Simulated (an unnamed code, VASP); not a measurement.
Hf in VASP and in the unnamed code

```
Hf
1.0
    -1.80500    1.80500    1.80500
     1.80500   -1.80500    1.80500
     1.80500    1.80500   -1.80500
Hf
1
Direct
  0.00000 0.00000 0.00000
```

Alike in both runs: task single point; functional PBE; k mesh 10 × 10 × 10; occupations methfessel-paxton of order 1, width 0.1 eV; no spin polarisation.

|  | VASP | unnamed code |
| --- | --- | --- |
| version | VASP 6.6.1 | unnamed code |
| potentials or method | VASP PAW PBE potentials, release 64 (Hf_pv), cutoff 500 eV | plane waves, PAW |
| valence electrons in the cell | 10 | 26 |

The unnamed code gave:

```
pressure (GPa) : -5.1
```

Problem. What did VASP give for the same quantities?

Solution. Pressure (GPa): -5.4.

VASP's potentials hold 10 valence electrons a cell and the unnamed code's 26, so a difference there can come from the potentials and not from the codes.

Spin-orbit coupling is off throughout.
